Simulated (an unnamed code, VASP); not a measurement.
# TiO2 in VASP and in the unnamed code

```
O Ti
1.0
     2.93923    0.00000    0.00000
     0.00000    6.49247    0.00000
     0.00000    0.00000   20.78596
O Ti
8 4
Direct
  0.00000 0.00000 0.36082
  0.50000 0.30441 0.42191
  0.50000 0.69559 0.42191
  0.00000 0.00000 0.48301
  0.00000 0.50000 0.51699
  0.50000 0.80441 0.57809
  0.50000 0.19559 0.57809
  0.00000 0.50000 0.63918
  0.00000 0.50000 0.42191
  0.50000 0.00000 0.42191
  0.00000 0.00000 0.57809
  0.50000 0.50000 0.57809
```

Alike in both runs: task single point; functional PBEsol; k mesh 9 × 4 × 1; occupations gaussian, width 0.05 eV; no spin polarisation.

|  | VASP | unnamed code |
| --- | --- | --- |
| version | VASP 6.6.1 | unnamed code |
| potentials or method | VASP PAW PBE potentials, release 64 (O, Ti_sv) | scalar-relativistic, plane waves, PAW |
| plane-wave cutoff (eV) | 520 | 420 |
| valence electrons in the cell | 96 | 96 |

```csv
,VASP,unnamed code,unnamed code less VASP
gap on the k mesh at the Fermi level (eV),1.53,1.54,+0.010
least direct gap on the mesh (eV),1.53,1.54,+0.010
rms of the force components (eV/Å),1.640,1.653,+0.0125
```

VASP's potentials were made for PBE, not for PBEsol. The unnamed code's warnings: xc potential rough in thin density.

Cost of the runs:

- unnamed code: 29 s of wall time on 1 thread of an Intel Xeon Platinum 8488C (Sapphire Rapids), started by `dft run input.yaml --threads 1 --pin off --max-ram 2560MiB --backend cpu --events-out ev --progress --plain --runs-dir out`.

Each time is that of a single run on a host shared with other jobs, which can slow it. A run may also have computed things that aren't shown. The unnamed code was a development build.
